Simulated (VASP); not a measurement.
GaP, 2 atoms in the cell. It takes space group F-43m (No. 216, cubic). Conventional cell: a = 5.451 Å, b = 5.451 Å, c = 5.451 Å, α = 90.00°, β = 90.00°, γ = 90.00°. Ga (site symmetry -43m) has 4 P at 2.36 Å within 3.1 Å. P (site symmetry -43m) has 4 Ga at 2.36 Å within 3.1 Å. 

| Item | Value |
| --- | --- |
| Program | VASP 6.6.1 |
| Task | relaxation of cell and atoms |
| Functional | PBE |
| Potentials or basis | VASP PAW PBE potentials, release 64 (Ga_d, P) |
| Cutoff | 500 eV |
| k mesh | 12 × 12 × 12 |
| Occupations | gaussian, width 0.02 eV |
| Spin | no spin polarisation |
| Dipole correction | no |
| Further INCAR settings | ALGO = Normal; EDIFF = 1e-07; IBRION = 2; EDIFFG = -0.002; NSW = 100; ISIF = 3 |

Potentials or basis: VASP PAW PBE potentials, release 64 (Ga_d, P).

Command:

```sh
$ cat potpaw_PBE.64/Ga_d/POTCAR potpaw_PBE.64/P/POTCAR > POTCAR
$ mpirun -np 1 vasp_std > vasp.out
```

Hardware: 1 thread of Intel Xeon 8259CL, on a shared host.

Estimate the wall time of this run.

Wall time 56 s on 1 thread of Intel Xeon 8259CL (shared host), peak memory 0.18 GiB. Counts: scf iterations 32, k points 72, ion steps 3.
